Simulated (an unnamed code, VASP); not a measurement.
One calculation of TePt, two programs

```
CELL_PARAMETERS angstrom
1.95478 1.12860 6.57101
-1.95478 1.12860 6.57101
0.00000 -2.25719 6.57101
ATOMIC_POSITIONS crystal
Pt 0.12967 0.12967 0.12967
Pt 0.87033 0.87033 0.87033
Te 0.40200 0.40200 0.40200
Te 0.59800 0.59800 0.59800
```

Change from the starting cell: volume scaled by 0.96.

Alike in both runs: task single point; functional PBEsol; k mesh 8 × 8 × 8; occupations fermi-dirac, width 0.05 eV; no spin polarisation.

|  | VASP | unnamed code |
| --- | --- | --- |
| version | VASP 6.6.1 | unnamed code |
| potentials or method | VASP PAW PBE potentials, release 64 (Pt, Te), cutoff 520 eV | all-electron LAPW, scalar-relativistic |

The unnamed code gave:

| Item | Value |
| --- | --- |
| gap on the k mesh at the Fermi level (eV) | none |
| pressure (GPa) | 5.6 |
| traceless stress, the component that is largest in VASP (GPa) | -1.39 |
| rms of the force components (eV/Å) | 0.270 |

Question: Which values does VASP return?

Answer: gap on the k mesh at the Fermi level (eV): none; pressure (GPa): 5.4; traceless stress, the component that is largest in VASP (GPa): -1.36; rms of the force components (eV/Å): 0.268.

VASP's potentials were made for PBE, not for PBEsol. Atom by atom the forces differ by 0.003 eV/Å (rms over components). A gap of «none» marks a metal or a gap that the smearing closes. The unnamed code ran all-electron here, and VASP with PAW potentials.

Spin-orbit coupling is off throughout.

Cost of the runs:

- unnamed code: 69 s of wall time on 2 threads of an Arm Neoverse V2, started by `dft run input.yaml --threads 2 --pin off --max-ram 8192MiB --backend cpu --events-out ev --progress --plain --runs-dir out`.

Each time is that of a single run on a host shared with other jobs, which can slow it. A run may also have computed things that aren't shown. The unnamed code was a development build.
